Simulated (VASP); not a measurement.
# Ti3Si4Ni (P1) in VASP: single point with PBE

Aim: the single point of Ti3Si4Ni with PBE.

Everything below comes from runs of VASP 6.6.1. Logs are shortened: lines on timing, memory, paths and dates and some standing lists are left out, and cuts for length are marked.

## (1) The cell of the first run

The typed cell holds 8 atoms: a = 4.799 Å, b = 4.860 Å, c = 4.985 Å, α = 83.17°, β = 77.32°, γ = 89.80°.

## (2) Single point, PBE

The input, INCAR:

```
PREC = Accurate ; ENCUT = 520
EDIFF = 1E-6 ; ISMEAR = 0
SIGMA = 0.1 ; LREAL = False
LASPH = True ; NELM = 100
ALGO = Normal ; ISIF = 2
LWAVE = False ; LCHARG = True
GGA = PE ; LELF = True
LVHAR = True ; NBANDS = 41
```

The input, KPOINTS:

```
Automatic mesh
0
Gamma
  8 8 8
```

The input, POSCAR:

```
Ti3Si4Ni
1.0
    4.7990985591      0.0015837118      0.0010799838
    0.0149661078      4.8595485005     -0.0017660142
    1.0933631529      0.5911708216      4.8276699918
Ti Si Ni
3 4 1
Direct
    0.3619478940      0.1757747229      0.3552560030
    0.7871650016      0.2595845805      0.6923487039
    0.6950153902      0.6541999089      0.0696315270
    0.6196618508      0.7627861771      0.5736245378
    0.8851038775      0.1320059941      0.1910984029
    0.1564254396      0.6700080943      0.3547496285
    0.2523453946      0.4213070768      0.8661204470
    0.2423351517      0.9243334452      0.8971707501
```

Potentials or basis: VASP PAW PBE potentials, release 64 (Ti_sv, Si, Ni).

The run is started by

```sh
$ cat potpaw_PBE.64/Ti_sv/POTCAR potpaw_PBE.64/Si/POTCAR potpaw_PBE.64/Ni/POTCAR > POTCAR
$ mpirun -np 1 vasp_std > vasp.out
```

OUTCAR:

```text
PREC = Accurate
   ENCUT = 520
   EDIFF = 1E-6
   ISMEAR = 0
   LREAL = False
   LASPH = True
   NELM = 100
   ISIF = 2
   GGA = PE

 ion  position               nearest neighbor table
   1  0.362  0.176  0.355-   5 2.48   6 2.59   4 2.61   5 2.61   6 2.65   7 2.74   8 2.77   3 2.87
                             8 2.88   7 2.88
   2  0.787  0.260  0.692-   5 2.59   4 2.61   5 2.63   7 2.67   7 2.72   4 2.72   6 2.80   3 2.81
                             8 3.00
   3  0.695  0.654  0.070-   4 2.57   4 2.58   6 2.67   5 2.68   5 2.74   8 2.78   2 2.81   7 2.84
                             8 2.85   1 2.87   6 2.89   7 2.92
   4  0.620  0.763  0.574-   8 2.35   7 2.51   3 2.57   5 2.57   3 2.58   1 2.61   2 2.61   6 2.63
                             2 2.72   6 2.74
   5  0.885  0.132  0.191-   8 2.31   7 2.43   1 2.48   4 2.57   2 2.59   1 2.61   2 2.63   3 2.68
                             6 2.72   3 2.74
   6  0.156  0.670  0.355-   8 2.41   1 2.59   4 2.63   1 2.65   3 2.67   5 2.72   4 2.74   7 2.79
                             2 2.80   7 2.82   3 2.89
   7  0.252  0.421  0.866-   8 2.40   5 2.43   8 2.47   4 2.51   2 2.67   2 2.72   1 2.74   6 2.79
                             6 2.82   3 2.84   1 2.88   3 2.92
   8  0.242  0.924  0.897-   5 2.31   4 2.35   7 2.40   6 2.41   7 2.47   1 2.77   3 2.78   3 2.85
                             1 2.88   2 3.00

  LATTYP: Found a triclinic cell.
 ALAT       =     4.9851101767
 B/A-ratio  =     0.9626866352
 C/A-ratio  =     0.9748173450
 COS(alpha) =     0.0034096356
 COS(beta)  =     0.1189102721
 COS(gamma) =     0.2195828232

  Lattice vectors:

 A1 = (   1.0933631529,   0.5911708216,   4.8276699918)
 A2 = (   4.7990985591,   0.0015837118,   0.0010799838)
 A3 = (   0.0149661078,   4.8595485005,  -0.0017660142)

Analysis of symmetry for initial positions (statically):
=====================================================================
 Subroutine PRICEL returns:
 Original cell was already a primitive cell.

 Routine SETGRP: Setting up the symmetry group for a
 triclinic supercell.

 Subroutine GETGRP returns: Found  1 space group operations
 (whereof  1 operations were pure point group operations)
 out of a pool of  2 trial point group operations.

The static configuration has the point symmetry C_1 .

Analysis of symmetry for dynamics (positions and initial velocities):
=====================================================================
 Subroutine PRICEL returns:
 Original cell was already a primitive cell.

 Routine SETGRP: Setting up the symmetry group for a
 triclinic supercell.

 Subroutine GETGRP returns: Found  1 space group operations
 (whereof  1 operations were pure point group operations)
 out of a pool of  2 trial point group operations.

The dynamic configuration has the point symmetry C_1 .

 Subroutine INISYM returns: Found  1 space group operations
 (whereof  1 operations are pure point group operations),
 and found     1 'primitive' translations

----------------------------------------------------------------------------------------

                                     Primitive cell

  volume of cell :     112.5874

  direct lattice vectors                    reciprocal lattice vectors
     4.799098559  0.001583712  0.001079984     0.208383286 -0.000658886 -0.047113637
     0.014966108  4.859548500 -0.001766014    -0.000062238  0.205771474 -0.025183586
     1.093363153  0.591170822  4.827669992    -0.000046640  0.000075421  0.207140589

  length of vectors
     4.799098942  4.859571867  4.985110177     0.213643915  0.207306817  0.207140608

  position of ions in fractional coordinates (direct lattice)
     0.361947894  0.175774723  0.355256003
     0.787165002  0.259584580  0.692348704
     0.695015390  0.654199909  0.069631527
     0.619661851  0.762786177  0.573624538
     0.885103878  0.132005994  0.191098403
     0.156425440  0.670008094  0.354749629
     0.252345395  0.421307077  0.866120447
     0.242335152  0.924333445  0.897170750

  ion indices of the primitive-cell ions
   primitive index   ion index
                 1           1
                 2           2
                 3           3
                 4           4
                 5           5
                 6           6
                 7           7
                 8           8

----------------------------------------------------------------------------------------

 KPOINTS: Automatic mesh

Automatic generation of k-mesh.
 Grid dimensions read from file:
 generate k-points for:    8    8    8

 Generating k-lattice:

  Cartesian coordinates                     Fractional coordinates (reciprocal lattice)
     0.026047911 -0.000082361 -0.005889205     0.125000000 -0.000000000  0.000000000
    -0.000007780  0.025721434 -0.003147948    -0.000000000  0.125000000 -0.000000000
    -0.000005830  0.000009428  0.025892574     0.000000000  0.000000000  0.125000000

  Length of vectors
     0.026705489  0.025913352  0.025892576

  Shift w.r.t. Gamma in fractional coordinates (k-lattice)
     0.000000000  0.000000000  0.000000000

 Subroutine IBZKPT returns following result:
 ===========================================

 Found    260 irreducible k-points:

 Following reciprocal coordinates:
            Coordinates               Weight
  0.000000  0.000000  0.000000      1.000000
  0.125000 -0.000000 -0.000000      2.000000
  0.250000 -0.000000 -0.000000      2.000000
  0.375000 -0.000000 -0.000000      2.000000
  0.500000 -0.000000 -0.000000      1.000000
  0.000000  0.125000 -0.000000      2.000000
[... 16 lines left out ...]
  0.125000  0.375000  0.000000      2.000000
  0.250000  0.375000 -0.000000      2.000000
 [... further k-points ...]
   k-points           NKPTS =    260   k-points in BZ     NKDIM =    260   number of bands    NBANDS=     41
   number of dos      NEDOS =    301   number of ions     NIONS =      8
   total plane-waves  NPLWV =  51840
   dimension x,y,z NGX =    36 NGY =   36 NGZ =   40
   dimension x,y,z NGXF=    72 NGYF=   72 NGZF=   80
   ions per type =               3   4   1
   NGX,Y,Z   is equivalent  to a cutoff of  12.47, 12.32, 13.34 a.u.
   NGXF,Y,Z  is equivalent  to a cutoff of  24.94, 24.63, 26.68 a.u.
 SYSTEM =  unknown system
   PREC   = accura    normal or accurate (medium, high low for compatibility)
   ISTART =      0    job   : 0-new  1-cont  2-samecut
   ICHARG =      2    charge: 1-file 2-atom 10-const
   ISPIN  =      1    spin polarized calculation?
   LNONCOLLINEAR =      F non collinear calculations
   LSORBIT =      F    spin-orbit coupling
   LASPH  =      T    aspherical Exc in radial PAW
   ENCUT  =  520.0 eV  38.22 Ry    6.18 a.u.   8.92  9.04  9.27*2*pi/ulx,y,z
   NELM   =    100;   NELMIN=  2; NELMDL= -5     # of ELM steps
   EDIFF  = 0.1E-05   stopping-criterion for ELM
   LREAL  =      F    real-space projection
   EDIFFG = 0.1E-04   stopping-criterion for IOM
   NSW    =      0    number of steps for IOM
   IBRION =     -1    ionic relax: 0-MD 1-quasi-New 2-CG
   NFREE  =      0    steps in history (QN), initial steepest desc. (CG)
   ISIF   =      2    stress and relaxation
   ISYM   =      2    0-nonsym 1-usesym 2-fastsym
   POTIM  = 0.5000    time-step for ionic-motion
   TEBEG  =    0.0;   TEEND  =   0.0 temperature during run
   PSTRESS=    0.0 pullay stress
   NELECT =      62.0000    total number of electrons
   NUPDOWN=      -1.0000    fix difference up-down
   EMIN   =  10.00;   EMAX   =-10.00  energy-range for DOS
   EFERMI =   0.00;   METHOD = LEGACY
   ISMEAR =     0;   SIGMA  =   0.10  broadening in eV -4-tet -1-fermi 0-gaus
   EFERMI_NEDOS =   21; number of points for ismear=-14 and -15
   IALGO  =     38    algorithm
   IMIX   =      4    mixing-type and parameters
     AMIX     =   0.40;   BMIX     =  1.00
     AMIX_MAG =   1.60;   BMIX_MAG =  1.00
  volume/ion in A,a.u.               =      14.07        94.97
  Fermi-wavevector in a.u.,A,eV,Ry     =   1.341865  2.535757 24.498664  1.800601
  Thomas-Fermi vector in A             =   2.470064
   LORBIT       =      0    0 simple, 1 ext, 2 COOP (PROOUT), +10 PAW based schemes
   GGA     = PE    functional components
   LHFCALC =     F    Hartree Fock is set to
   AEXX    =    0.0000 exact exchange contribution
   IVDW    =     0    specifies the selected vdW correction
   LEPSILON=     F    determine dielectric tensor
   LRPA    =     F    only Hartree local field effects (RPA)
 non-spin polarized calculation
 Gauss-broadening in eV      SIGMA  =   0.10
  energy-cutoff  :      520.00
  volume of cell :      112.59
 maximum number of plane-waves:      3055
   NGX = 17   NGY = 19   NGZ = 19

 number of electron      61.9999999 magnetization

 Free energy of the ion-electron system (eV)
  ---------------------------------------------------
  ext. energy  EPLUGINS =         0.00000000
  ---------------------------------------------------
  free energy    TOTEN  =       -55.12035272 eV

  energy without entropy =      -55.10467055  energy(sigma->0) =      -55.11251163

 E-fermi :   9.9027     XC(G=0): -11.8006

 val. band max:        9.9000421377   @ k =  -0.3750   0.5000   0.3750
 cond. band min:       9.9053115425   @ k =  -0.3750  -0.3750   0.2500
 fundamental gap:      0.0052694048
 Fermi energy:         9.9026764292

 k-point     1 :       0.0000    0.0000    0.0000
  band No.  band energies     occupation
      1     -46.8139      2.00000
      2     -46.7294      2.00000
      3     -46.6085      2.00000
      4     -23.1894      2.00000
      5     -23.1566      2.00000
      6     -23.1152      2.00000
[... 33 lines left out ...]
     40      12.8055      0.00000
     41      12.9016      0.00000

 k-point     2 :       0.1250   -0.0000   -0.0000
  band No.  band energies     occupation
      1     -46.8138      2.00000
      2     -46.7291      2.00000
      3     -46.6088      2.00000
      4     -23.1898      2.00000
      5     -23.1570      2.00000
      6     -23.1151      2.00000
[... 957 lines left out ...]
     40      12.8409      0.00000
     41      13.1347      0.00000

 k-point    24 :       0.2500    0.3750   -0.0000
  band No.  band energies     occupation
      1     -46.8113      2.00000
      2     -46.7303      2.00000
      3     -46.6100      2.00000
      4     -23.1920      2.00000
      5     -23.1594      2.00000
      6     -23.1205      2.00000
[... 33 lines left out ...]
     40      12.6945      0.00000
     41      13.2084      0.00000

 [... further k-points ...]

------------------------ aborting loop because EDIFF is reached ----------------------------------------

  FORCE on cell =-STRESS in cart. coord.  units (eV):
  Direction    XX          YY          ZZ          XY          YZ          ZX
  --------------------------------------------------------------------------------------
  -------------------------------------------------------------------------------------
  Total       -0.0366545     -0.0069854     -0.0177470     -0.0276973      0.0098665     -0.0257653
  in kB       -0.5216129     -0.0994063     -0.2525492     -0.3941473      0.1404057     -0.3666542
  external PRESSURE =      -0.2911895 kB  Pullay stress =       0.0000000 kB

 VOLUME and BASIS-vectors are now :
 -----------------------------------------------------------------------------
  energy-cutoff  :      520.00
  volume of cell :      112.59
      direct lattice vectors                 reciprocal lattice vectors
     4.799098559  0.001583712  0.001079984     0.208383286 -0.000658886 -0.047113637
     0.014966108  4.859548500 -0.001766014    -0.000062238  0.205771474 -0.025183586
     1.093363153  0.591170822  4.827669992    -0.000046640  0.000075421  0.207140589

 POSITION                                       TOTAL-FORCE (eV/Angst)
 -----------------------------------------------------------------------------------
      2.12808      1.06478      1.71514         0.000897      0.005484      0.001813
      4.53856      1.67201      3.34282        -0.001295      0.000610     -0.004665
      3.42137      3.22138      0.33575        -0.001637     -0.005896      0.000156
      3.61241      4.04689      2.76859         0.006204      0.003759     -0.004113
      4.45862      0.75586      0.92328         0.002410     -0.002424     -0.000376
      1.14860      3.46590      1.71160        -0.005746      0.011730      0.016331
      2.16432      2.55979      4.18087         0.000149     -0.001852     -0.001083
      2.15776      5.02261      4.32987        -0.000982     -0.011412     -0.008063
 -----------------------------------------------------------------------------------
    total drift:                               -0.000070     -0.000188      0.000558

  FREE ENERGIE OF THE ION-ELECTRON SYSTEM (eV)
  ---------------------------------------------------
  free  energy   TOTEN  =       -55.1203527216 eV

  energy  without entropy=      -55.1046705458  energy(sigma->0) =      -55.11251163
```

Wall time 10 min (1 thread of Intel Xeon 6975P-C (Granite Rapids), shared host); peak memory 0.98 GiB.

Results:

| Item | Value |
| --- | --- |
| Free energy | -55.1204 eV |
| Pressure | 0.0 GPa |
| Largest force | 0.021 eV/Å |
| Band gap on the k mesh | zero (bands 31 and 32 overlap by 0.36 eV) |

Forces on the atoms (eV/Å):
```
Ti   0.001  0.005  0.002
Ti  -0.001  0.001 -0.005
Ti  -0.002 -0.006  0.000
Si   0.006  0.004 -0.004
Si   0.002 -0.002  0.000
Si  -0.006  0.012  0.016
Si   0.000 -0.002 -0.001
Ni  -0.001 -0.011 -0.008
```

Spin polarisation is off, so any magnetic state and its effect on volume and gap are missing.
